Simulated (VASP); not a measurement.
A run of VASP 6.6.1 is set up as follows.

The input INCAR:

```
PREC = Accurate
ENCUT = 600
EDIFF = 1E-6
ISMEAR = 0
SIGMA = 0.1
LREAL = False
LASPH = True
NELM = 120
ALGO = Normal
ISIF = 2
LWAVE = False
LCHARG = False
NBANDS = 16
GGA_COMPAT = False
```

KPOINTS

```
Automatic mesh
0
Gamma
  18 18 18
```

POSCAR

```
TiN
1.0
    0.0000000000      2.0858858464      2.0858858464
    2.0858858464      0.0000000000      2.0858858464
    2.0858858464      2.0858858464      0.0000000000
Ti N
1 1
Direct
    0.0000000000      0.0000000000      0.0000000000
    0.5000000000      0.5000000000      0.5000000000
```

Potentials or basis: VASP PAW LDA potentials, release 64 (Ti_sv, N).

Run with:

```sh
$ cat potpaw_LDA.64/Ti_sv/POTCAR potpaw_LDA.64/N/POTCAR > POTCAR
$ mpirun -np 1 vasp_std > vasp.out
```

(1) Estimate the band gap on the k mesh.

(2) Predict the pressure.

Results:

(1) zero (an odd number of electrons rules out a gap without spin polarisation).

(2) 1.0 GPa.

Caveat: an odd number of electrons without spin polarisation forces a metal; a magnetic or distorted state may lie lower.

The LDA single point behind this (2 atoms in its input) took 39 s on one MPI rank of Intel Xeon 8481C. The host was shared, so the time is rough.
